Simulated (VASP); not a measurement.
InP, 6 atoms in the cell. The structure is cubic, space group F-43m (No. 216). Conventional cell: a = 5.861 Å, b = 5.861 Å, c = 5.861 Å, α = 90.00°, β = 90.00°, γ = 90.00°. In (site symmetry -43m) has 4 P at 2.54 Å within 3.3 Å. P (site symmetry -43m) has 4 In at 2.54 Å within 3.3 Å. 

* Program: VASP 6.6.1
* Task: single point
* Functional: r2SCAN
* Potentials or basis: VASP PAW PBE potentials, release 64 (In_d, P)
* Cutoff: 520 eV
* k mesh: 8 × 8 × 3
* Occupations: gaussian, width 0.05 eV
* Spin: no spin polarisation
* Dipole correction: no
* Further INCAR settings: ALGO = Normal; EDIFF = 1e-06; NBANDS = 36

Potentials or basis: VASP PAW PBE potentials, release 64 (In_d, P).

Run with:

```console
$ cat potpaw_PBE.64/In_d/POTCAR potpaw_PBE.64/P/POTCAR > POTCAR
$ cp INCAR.step1 INCAR
$ mpirun -np 1 vasp_std > vasp.out
$ cp INCAR.step2 INCAR
$ mpirun -np 1 vasp_std > vasp.out
```

Hardware: 1 thread of Intel(R) Xeon(R) 6975P-C (Granite Rapids), on a shared host.

**Question.** Estimate the wall time of this run.

**Answer.** It took 4.6 min on 1 thread of Intel(R) Xeon(R) 6975P-C (Granite Rapids) (shared host), peak memory 0.35 GiB. Counts: k points 25.
